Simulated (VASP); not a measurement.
Crystal: MnO.

```xyz
2
Lattice="0.0000 2.2239 2.2239 2.2239 0.0000 2.2239 2.2239 2.2239 0.0000" Properties=species:S:1:pos:R:3 pbc="T T T"
Mn    0.0000    0.0000    0.0000
O     2.2239    2.2239    2.2239
```

Base run:

- Program: VASP 6.6.1
- Functional: HF
- Potentials or basis: VASP PAW PBE potentials, release 64 (Mn_pv, O)
- Cutoff: 520 eV
- k mesh: 6 × 6 × 6
- Occupations: fermi-dirac, width 0.05 eV
- Spin: collinear spin, ferromagnetic start
- Starting moments: [4.0, 0.0] μB

Its results: band gap on the k mesh 11.02 eV (least direct gap 12.66 eV); pressure 9.0 GPa; net moment 5.00 μB per cell; site moments Mn +4.72; O +0.13 μB.

Question: The run is repeated on the same cell with these changes: functional from HF to r2SCAN-based global hybrid with 10 % exact exchange; share of exact exchange from 1 to 0.1. What comes out?

Answer: Band gap on the k mesh 0.93 eV (least direct gap 3.92 eV); pressure -0.1 GPa; net moment 5.00 μB per cell; site moments Mn +4.57; O +0.22 μB.

Caveats: the PAW data sets were made with another functional, which shifts forces and pressure a little; a cell with one magnetic atom can't hold antiferromagnetic order, which such compounds often take; the cell stands under pressure (at least some runs).

A k mesh can miss the band edges.

Timing: of two timed runs behind this (inputs of 2 atoms), the shorter took 36 min of wall time and the longer 50 min, on 1 to 4 MPI ranks of Intel Xeon 6975P-C (Granite Rapids) or virtual AMD Turin. Of these: HF single point, 36 min on one MPI rank. Launch command of the longer: `mpirun -np 4 vasp_std > vasp.out`. The hosts were shared, so the times are rough.
